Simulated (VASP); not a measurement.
# Fe (P6_3/mmc) in VASP: notebook

Fe is run at these levels: PBEsol; tasks: electric field gradients.

All numbers are computed with VASP 6.6.1; they aren't measurements. Logs are shortened: lines on timing, memory, paths and dates and some standing lists are left out, and cuts for length are marked.

## Step 1: The cell of the first run

It takes space group P6_3/mmc (No. 194, hexagonal). Conventional cell: a = 2.361 Å, b = 2.361 Å, c = 3.842 Å, α = 90.00°, β = 90.00°, γ = 120.00°. Within 3.1 Å of Fe (site symmetry -6m2) lie 12 Fe at 2.36 Å.

This isn't the form of Fe at room conditions, which is bcc.

## Step 2: Electric field gradients, PBEsol (equal xx and yy strain of -3 %)

INCAR reads:

```
PREC     = Accurate       # precision mode
ENCUT    = 520            # plane-wave cutoff, eV
EDIFF    = 1E-8           # SCF threshold, eV
ISMEAR   = -1             # smearing method
SIGMA    = 0.08           # smearing width, eV
LREAL    = False          # projectors in reciprocal space
LASPH    = True           # aspherical terms in the spheres
NELM     = 120            # most SCF steps
ALGO     = Normal         # electronic algorithm
ISIF     = 2              # what is computed and relaxed
LWAVE    = False          # write WAVECAR
LCHARG   = False          # write CHGCAR
GGA      = PS             # functional
LEFG     = True         
NBANDS   = 15             # bands
GGA_COMPAT= False
```

KPOINTS reads:

```
regular mesh
0
Gamma
  17 17 10
```

POSCAR reads:

```
Fe
1.0
    2.3611328578      0.0000000000      0.0000000000
   -1.1805664289      2.0448010365      0.0000000000
    0.0000000000      0.0000000000      3.8419344700
Fe
2
Direct
    0.3333333333      0.6666666667      0.2500000000
    0.6666666667      0.3333333333      0.7500000000
```

Potentials or basis: VASP PAW PBE potentials, release 64 (Fe).

Started as:

```console
> cat potpaw_PBE.64/Fe/POTCAR > POTCAR
> mpirun -np 1 vasp_std > vasp.out
```

OUTCAR:

```text
PREC = Accurate
   ENCUT = 520
   EDIFF = 1E-8
   ISMEAR = -1
   LREAL = False
   LASPH = True
   NELM = 120
   ISIF = 2
   GGA = PS

 ion  position               nearest neighbor table
   1  0.333  0.667  0.250-   2 2.36   2 2.36   2 2.36   2 2.36   2 2.36   2 2.36
   2  0.667  0.333  0.750-   1 2.36   1 2.36   1 2.36   1 2.36   1 2.36   1 2.36

  LATTYP: Found a hexagonal cell.
 ALAT       =     2.3611328578
 C/A-ratio  =     1.6271572594

  Lattice vectors:

 A1 = (   2.3611328578,   0.0000000000,   0.0000000000)
 A2 = (  -1.1805664289,   2.0448010365,   0.0000000000)
 A3 = (   0.0000000000,   0.0000000000,   3.8419344700)

Analysis of symmetry for initial positions (statically):
=====================================================================
 Subroutine PRICEL returns:
 Original cell was already a primitive cell.

 Routine SETGRP: Setting up the symmetry group for a
 hexagonal supercell.

 Subroutine GETGRP returns: Found 24 space group operations
 (whereof 12 operations were pure point group operations)
 out of a pool of 24 trial point group operations.

The static configuration has the point symmetry D_3d.
 The point group associated with its full space group is D_6h.

Analysis of symmetry for dynamics (positions and initial velocities):
=====================================================================
 Subroutine PRICEL returns:
 Original cell was already a primitive cell.

 Routine SETGRP: Setting up the symmetry group for a
 hexagonal supercell.

 Subroutine GETGRP returns: Found 24 space group operations
 (whereof 12 operations were pure point group operations)
 out of a pool of 24 trial point group operations.

The dynamic configuration has the point symmetry D_3d.
 The point group associated with its full space group is D_6h.

 Subroutine INISYM returns: Found 24 space group operations
 (whereof 12 operations are pure point group operations),
 and found     1 'primitive' translations

----------------------------------------------------------------------------------------

                                     Primitive cell

  volume of cell :      18.5490

  direct lattice vectors                    reciprocal lattice vectors
[... 138 lines left out ...]
 cond. band min:       7.8713031708   @ k =   0.2941  -0.0000   0.2000
 fundamental gap:      0.0123677735
 Fermi energy:         7.8658555505

 k-point     1 :       0.0000    0.0000    0.0000
  band No.  band energies     occupation
      1      -1.6488      2.00000
      2       2.3087      2.00000
      3       5.8984      2.00000
      4       5.9801      2.00000
      5       5.9801      2.00000
      6       6.4702      2.00000
      7       6.4702      2.00000
      8       7.0562      1.99992
      9       7.0562      1.99992
     10       8.0238      0.24385
     11       8.6870      0.00007
     12       8.6870      0.00007
     13      17.1910      0.00000
     14      30.9123      0.00000
[... 401 lines left out ...]
      2       3.8112      2.00000
      3       4.0137      2.00000
      4       4.2828      2.00000
      5       5.7520      2.00000
      6       6.0302      2.00000
      7       6.6347      2.00000
      8       7.1746      1.99965
      9       8.0657      0.15206
     10       8.6661      0.00009
     11       8.8562      0.00001
     12      15.6203      0.00000
     13      17.6169      0.00000
     14      22.5975      0.00000
     15      23.5108      0.00000

 [... further k-points ...]

------------------------ aborting loop because EDIFF is reached ----------------------------------------

  FORCE on cell =-STRESS in cart. coord.  units (eV):
  Direction    XX          YY          ZZ          XY          YZ          ZX
  --------------------------------------------------------------------------------------
  -------------------------------------------------------------------------------------
  Total        2.9837792      2.9837792      1.1534049     -0.0000000      0.0000000      0.0000000
  in kB      257.7245767    257.7245767     99.6256014     -0.0000000      0.0000000      0.0000000
  external PRESSURE =     205.0249183 kB  Pullay stress =       0.0000000 kB

 VOLUME and BASIS-vectors are now :
 -----------------------------------------------------------------------------
  energy-cutoff  :      520.00
  volume of cell :       18.55
      direct lattice vectors                 reciprocal lattice vectors
     2.361132858  0.000000000  0.000000000     0.423525511  0.244522568  0.000000000
    -1.180566429  2.044801037  0.000000000     0.000000000  0.489045136  0.000000000
     0.000000000  0.000000000  3.841934470     0.000000000  0.000000000  0.260285543

 POSITION                                       TOTAL-FORCE (eV/Angst)
 -----------------------------------------------------------------------------------
     -0.00000      1.36320      0.96048         0.000000      0.000000      0.000000
      1.18057      0.68160      2.88145        -0.000000     -0.000000      0.000000
 -----------------------------------------------------------------------------------
    total drift:                                0.000000     -0.000000     -0.000000

  FREE ENERGIE OF THE ION-ELECTRON SYSTEM (eV)
  ---------------------------------------------------
  free  energy   TOTEN  =       -17.8148032874 eV

  energy  without entropy=      -17.7650249081  energy(sigma->0) =      -17.78991410

 Electric field gradients (V/A^2)
---------------------------------------------------------------------
 ion       V_xx      V_yy      V_zz      V_xy      V_xz      V_yz
---------------------------------------------------------------------
   1       0.222     0.224    -0.446     0.001     0.000    -0.000
   2       0.222     0.224    -0.446     0.001    -0.000     0.000
---------------------------------------------------------------------

 Electric field gradients after diagonalization (V/A^2)
 (convention: |V_zz| > |V_xx| > |V_yy|)
----------------------------------------------------------------------
 ion       V_xx      V_yy      V_zz     asymmetry (V_yy - V_xx)/ V_zz
----------------------------------------------------------------------
   1       0.224     0.222    -0.446       0.006
   2       0.224     0.222    -0.446       0.006
----------------------------------------------------------------------

           NMR quadrupolar parameters

 Cq : quadrupolar parameter    Cq=e*Q*V_zz/h
 eta: asymmetry parameters     (V_yy - V_xx)/ V_zz
 Q  : nuclear electric quadrupole moment in mb (millibarn)
----------------------------------------------------------------------
 ion       Cq(MHz)       eta       Q (mb)
----------------------------------------------------------------------
   1      -0.001       0.006       1.000
   2      -0.001       0.006       1.000
----------------------------------------------------------------------
```

Run time: 57 s. Hardware: 1 thread of Intel Xeon (Emerald Rapids), shared host; peak memory 0.16 GiB.

What came out:

```
Free energy                             : -17.8148 eV
Pressure                                : 20.5 GPa
Band gap on the k mesh                  : zero (bands 8 and 9 overlap by 2.12 eV)
Largest electric field gradient by atom : Fe -0.4 V/Å²
```

Stress tensor (GPa, compression positive):
```
25.77  0.00  0.00
 0.00 25.77  0.00
 0.00  0.00  9.96
```

Levels at points of the mesh, in eV from the Fermi level:
```
           k point  band 4  band 5  band 6  band 7  band 8  band 9  band 10  band 11  band 12  band 13
(0.00, 0.00, 0.00)   -1.89   -1.89   -1.40   -1.40   -0.81   -0.81     0.16     0.82     0.82     9.33
(0.00, 0.00, 0.50)   -2.51   -1.97   -1.97   -1.97   -1.97    0.37     0.37     0.37     0.37    17.59
```

Electric field gradients, principal values (V/Å²):
| atom | least | middle | greatest (by size) |
| --- | --- | --- | --- |
| 1 Fe | 0.222 | 0.224 | -0.446 |
| 2 Fe | 0.222 | 0.224 | -0.446 |

Caveat: the cell differs from its parent crystal (equal xx and yy strain of -3 %); the stress differs along the axes, from 10 to 26 GPa; without QUAD_EFG the Cq values of the log hold for a quadrupole moment of 1 mb, not for the nuclei; the PAW data sets were made with another functional, which shifts forces and pressure a little; the run has no spin polarisation. Spin polarisation is off, so any magnetic state and its effect on volume and gap are missing.

## Step 3: Electric field gradients, PBEsol (zz strain of -1 %)

INCAR reads:

```
SYSTEM = Fe
  PREC = Accurate
  ENCUT = 520
  EDIFF = 1E-8
  ISMEAR = -1
  SIGMA = 0.08
  LREAL = .FALSE.
  LASPH = .TRUE.
  NELM = 120
  ALGO = Normal
  ISIF = 2
  LWAVE = .FALSE.
  LCHARG = .FALSE.
  GGA = PS
  LEFG = .TRUE.
  NBANDS = 15
  GGA_COMPAT = .FALSE.
```

KPOINTS reads:

```
Automatic mesh
0
G
  17 17 10
  0 0 0
```

POSCAR reads:

```
Fe
1.0
    2.4341575853      0.0000000000      0.0000000000
   -1.2170787927      2.1080423057      0.0000000000
    0.0000000000      0.0000000000      3.8035151253
Fe
2
Direct
    0.3333333333      0.6666666667      0.2500000000
    0.6666666667      0.3333333333      0.7500000000
```

Potentials or basis: VASP PAW PBE potentials, release 64 (Fe).

Started as:

```console
> cat potpaw_PBE.64/Fe/POTCAR > POTCAR
> mpirun -np 1 vasp_std > vasp.out
```

OUTCAR:

```text
SYSTEM = Fe
   PREC = Accurate
   ENCUT = 520
   EDIFF = 1E-8
   ISMEAR = -1
   LREAL = .FALSE.
   LASPH = .TRUE.
   NELM = 120
   ISIF = 2
   GGA = PS

 ion  position               nearest neighbor table
   1  0.333  0.667  0.250-   2 2.36   2 2.36   2 2.36   2 2.36   2 2.36   2 2.36
   2  0.667  0.333  0.750-   1 2.36   1 2.36   1 2.36   1 2.36   1 2.36   1 2.36

  LATTYP: Found a hexagonal cell.
 ALAT       =     2.4341575853
 C/A-ratio  =     1.5625591163

  Lattice vectors:

 A1 = (   2.4341575853,   0.0000000000,   0.0000000000)
 A2 = (  -1.2170787927,   2.1080423057,   0.0000000000)
 A3 = (   0.0000000000,   0.0000000000,   3.8035151253)

Analysis of symmetry for initial positions (statically):
=====================================================================
 Subroutine PRICEL returns:
 Original cell was already a primitive cell.

 Routine SETGRP: Setting up the symmetry group for a
 hexagonal supercell.

 Subroutine GETGRP returns: Found 24 space group operations
 (whereof 12 operations were pure point group operations)
 out of a pool of 24 trial point group operations.

The static configuration has the point symmetry D_3d.
 The point group associated with its full space group is D_6h.

Analysis of symmetry for dynamics (positions and initial velocities):
=====================================================================
 Subroutine PRICEL returns:
 Original cell was already a primitive cell.

 Routine SETGRP: Setting up the symmetry group for a
 hexagonal supercell.

 Subroutine GETGRP returns: Found 24 space group operations
 (whereof 12 operations were pure point group operations)
[... 579 lines left out ...]
      6       5.6797      2.00000
      7       6.0511      2.00000
      8       6.7963      1.99310
      9       7.3390      0.49301
     10       7.9045      0.00056
     11       8.2665      0.00001
     12      14.9485      0.00000
     13      16.9828      0.00000
     14      20.9377      0.00000
     15      21.7601      0.00000

 [... further k-points ...]

------------------------ aborting loop because EDIFF is reached ----------------------------------------

  FORCE on cell =-STRESS in cart. coord.  units (eV):
  Direction    XX          YY          ZZ          XY          YZ          ZX
  --------------------------------------------------------------------------------------
  -------------------------------------------------------------------------------------
  Total       -0.0229204     -0.0229204      0.6858666      0.0000000     -0.0000000      0.0000000
  in kB       -1.8815669     -1.8815669     56.3037201      0.0000000     -0.0000000      0.0000000
  external PRESSURE =      17.5135288 kB  Pullay stress =       0.0000000 kB

 VOLUME and BASIS-vectors are now :
 -----------------------------------------------------------------------------
  energy-cutoff  :      520.00
  volume of cell :       19.52
      direct lattice vectors                 reciprocal lattice vectors
     2.434157585  0.000000000  0.000000000     0.410819746  0.237186891  0.000000000
    -1.217078793  2.108042306  0.000000000     0.000000000  0.474373781  0.000000000
     0.000000000  0.000000000  3.803515125     0.000000000  0.000000000  0.262914690

 POSITION                                       TOTAL-FORCE (eV/Angst)
 -----------------------------------------------------------------------------------
     -0.00000      1.40536      0.95088         0.000000      0.000000      0.000000
      1.21708      0.70268      2.85264        -0.000000     -0.000000      0.000000
 -----------------------------------------------------------------------------------
    total drift:                                0.000000     -0.000000     -0.000000

  FREE ENERGIE OF THE ION-ELECTRON SYSTEM (eV)
  ---------------------------------------------------
  free  energy   TOTEN  =       -17.8926285405 eV

  energy  without entropy=      -17.8404792399  energy(sigma->0) =      -17.86655389

 Electric field gradients (V/A^2)
---------------------------------------------------------------------
 ion       V_xx      V_yy      V_zz      V_xy      V_xz      V_yz
---------------------------------------------------------------------
   1       5.451     5.452   -10.903     0.000     0.000    -0.000
   2       5.451     5.452   -10.903     0.000    -0.000     0.000
---------------------------------------------------------------------

 Electric field gradients after diagonalization (V/A^2)
 (convention: |V_zz| > |V_xx| > |V_yy|)
----------------------------------------------------------------------
 ion       V_xx      V_yy      V_zz     asymmetry (V_yy - V_xx)/ V_zz
----------------------------------------------------------------------
   1       5.452     5.451   -10.903       0.000
   2       5.452     5.451   -10.903       0.000
----------------------------------------------------------------------

           NMR quadrupolar parameters

 Cq : quadrupolar parameter    Cq=e*Q*V_zz/h
 eta: asymmetry parameters     (V_yy - V_xx)/ V_zz
 Q  : nuclear electric quadrupole moment in mb (millibarn)
----------------------------------------------------------------------
 ion       Cq(MHz)       eta       Q (mb)
----------------------------------------------------------------------
   1      -0.026       0.000       1.000
   2      -0.026       0.000       1.000
----------------------------------------------------------------------
```

OSZICAR:

```text
N       E                     dE             d eps       ncg     rms          rms(c)
DAV:   1     0.739571955891E+02    0.73957E+02   -0.73051E+03  6108   0.145E+03
DAV:   2    -0.193642765027E+02   -0.93321E+02   -0.83321E+02  5940   0.245E+02
DAV:   3    -0.213533362362E+02   -0.19891E+01   -0.19121E+01  7095   0.515E+01
DAV:   4    -0.213653008315E+02   -0.11965E-01   -0.11963E-01  7158   0.341E+00
DAV:   5    -0.213654507489E+02   -0.14992E-03   -0.14992E-03  7221   0.380E-01    0.193E+01
DAV:   6    -0.181064066444E+02    0.32590E+01   -0.12886E+01  6626   0.776E+01    0.220E+00
DAV:   7    -0.179356164121E+02    0.17079E+00   -0.81641E-01  7067   0.178E+01    0.103E+00
DAV:   8    -0.179070442302E+02    0.28572E-01   -0.44862E-03  8918   0.103E+00    0.529E-01
DAV:   9    -0.178926183893E+02    0.14426E-01   -0.25279E-03  8939   0.610E-01    0.674E-02
DAV:  10    -0.178926504898E+02   -0.32101E-04   -0.18165E-04  7604   0.239E-01    0.411E-02
DAV:  11    -0.178926278420E+02    0.22648E-04   -0.13952E-05  7863   0.828E-02    0.316E-03
DAV:  12    -0.178926282333E+02   -0.39122E-06   -0.77171E-07  6668   0.104E-02    0.181E-03
DAV:  13    -0.178926283900E+02   -0.15675E-06   -0.96341E-09  6069   0.125E-03    0.453E-04
DAV:  14    -0.178926285464E+02   -0.15635E-06   -0.12060E-09  3649   0.412E-04    0.533E-05
DAV:  15    -0.178926285405E+02    0.58899E-08   -0.28126E-10  3432   0.237E-04
   1 F= -.17892629E+02 E0= -.17866554E+02  d E =-.521493E-01
```

stdout:

```text
POSCAR found type information on POSCAR Fe
 POSCAR found :  1 types and       2 ions
 scaLAPACK will be used
 -----------------------------------------------------------------------------
|                                                                             |
|                                                                             |
|     You enforced a specific xc type in the INCAR file but a different       |
|     I HOPE YOU KNOW WHAT YOU ARE DOING!                                     |
|                                                                             |
 -----------------------------------------------------------------------------

 LDA part: xc-table for (Slater+PW92), standard interpolation
 POSCAR, INCAR and KPOINTS ok, starting setup
 FFT: planning ... GRIDC
 FFT: planning ... GRID_SOFT
 FFT: planning ... GRID
 WAVECAR not read
 entering main loop
ion   1

ion   2
```

Wall time 30 s (1 thread of Intel Xeon 8481C, shared host); peak memory 0.16 GiB.

Results:

* Free energy: -17.8926 eV
* Pressure: 1.8 GPa
* Band gap on the k mesh: zero (bands 8 and 9 overlap by 1.91 eV)
* Largest electric field gradient by atom: Fe -10.9 V/Å²

Levels at points of the mesh, in eV from the Fermi level:
| k point | band 5 | band 6 | band 7 | band 8 | band 9 | band 10 | band 11 | band 12 |
| --- | --- | --- | --- | --- | --- | --- | --- | --- |
| (0.00, 0.00, 0.00) | -1.56 | -1.26 | -1.26 | -0.96 | -0.96 | 0.68 | 0.76 | 0.76 |
| (0.00, 0.00, 0.50) | -1.93 | -1.93 | -1.93 | -1.93 | 0.35 | 0.35 | 0.35 | 0.35 |

Electric field gradients, principal values (V/Å²):
```csv
atom,least,middle,greatest (by size)
1 Fe,5.451,5.452,-10.903
2 Fe,5.451,5.452,-10.903
```

Caveat: the cell differs from its parent crystal (zz strain of -1 %); the stress differs along the axes, from -0 to 6 GPa; without QUAD_EFG the Cq values of the log hold for a quadrupole moment of 1 mb, not for the nuclei; the PAW data sets were made with another functional, which shifts forces and pressure a little; the run has no spin polarisation.
